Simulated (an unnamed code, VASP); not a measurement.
Mg in VASP and in the unnamed code

```
CELL_PARAMETERS angstrom
3.18167 0.00000 0.00000
-1.59084 2.75541 0.00000
0.00000 0.00000 5.15577
ATOMIC_POSITIONS crystal
Mg 0.33333 0.66667 0.25000
Mg 0.66667 0.33333 0.75000
```

Alike in both runs: functional r2SCAN; k mesh 21 × 21 × 12; occupations gaussian, width 0.1 eV; no spin polarisation.

The unnamed code relaxed the structure, and its values are those at the end. VASP's run is a single point on that final structure, the one shown.

```csv
,VASP,unnamed code
version,VASP 6.6.1,unnamed code
potentials or method,"VASP PAW PBE potentials, release 64 (Mg)","scalar-relativistic, plane waves, PAW"
plane-wave cutoff (eV),520,600
valence electrons in the cell,4,20
```

The unnamed code gave:

* gap on the k mesh at the Fermi level (eV): none
* pressure (GPa): 0.0

Q: Which values does VASP return?

A: gap on the k mesh at the Fermi level (eV): none; pressure (GPa): -0.3.

VASP's potentials were made for PBE, not for r2SCAN. A gap of «none» marks a metal or a gap that the smearing closes. The functional is the same, so the differences come from potentials, cutoffs and numerics. VASP's potentials hold 4 valence electrons a cell and the unnamed code's 20, so a difference there can come from the potentials and not from the codes.

Run times:

- unnamed code: 28 s of wall time on 4 threads of an Intel Xeon 6975P-C (Granite Rapids), started by `dft run input.yaml --threads 4 --pin off --max-ram 10240MiB --backend cpu --events-out ev --progress --plain --runs-dir out`.

Each run was timed once on a shared host, so it is rough. The unnamed code's time covers its whole relaxation, of 4 steps. The unnamed code was a development build.
